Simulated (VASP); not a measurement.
Input of a VASP 6.6.1 run:

Contents of INCAR:

```
ALGO     = Fast           # electronic algorithm
EDIFF    = 1E-7           # SCF threshold, eV
EDIFFG   = -0.01          # ionic threshold
ENCUT    = 600            # plane-wave cutoff, eV
GGA      = PE             # functional
IBRION   = 2              # ionic algorithm
ISIF     = 3              # what is computed and relaxed
ISMEAR   = 0              # smearing method
LASPH    = True           # aspherical terms in the spheres
LCHARG   = False          # write CHGCAR
LREAL    = False          # projectors in reciprocal space
LWAVE    = False          # write WAVECAR
NELM     = 60             # most SCF steps
NSW      = 100            # ionic steps
PREC     = Accurate       # precision mode
SIGMA    = 0.1            # smearing width, eV
```

The input KPOINTS:

```
k-points
0
Gamma
  8 8 8
```

POSCAR

```
MoW2
1.0
    2.4827709498     -4.4473940002      0.0000000000
    2.4827709498      4.4473940002      0.0000000000
    0.0000000000      0.0000000000      5.1552480543
Mo W
2 4
Direct
    0.5000000000      0.5000000000      0.0000000000
    0.0000000000      0.0000000000      0.5000000000
    0.5000000000      0.0000000000      0.8522612535
    0.0000000000      0.5000000000      0.6477387465
    0.5000000000      0.0000000000      0.3522612535
    0.0000000000      0.5000000000      0.1477387465
```

Potentials or basis: VASP PAW PBE potentials, release 64 (Mo_sv, W_sv).

Launch:

```sh
$ cat potpaw_PBE.64/Mo_sv/POTCAR potpaw_PBE.64/W_sv/POTCAR > POTCAR
$ mpirun -np 1 vasp_std > vasp.out
```

(1) Estimate the relaxed cell.

(2) What does it give for the space group after relaxing (to 0.1 Å)?

## Answers

(1) a = 5.088 Å, b = 5.088 Å, c = 5.149 Å, α = 90.00°, β = 90.00°, γ = 121.22°.

(2) Ccce (No. 68).

The PBE cell relaxation behind this (6 atoms in its input) took 2.8 h on one MPI rank of virtual AMD Turin. The host was shared with other jobs.
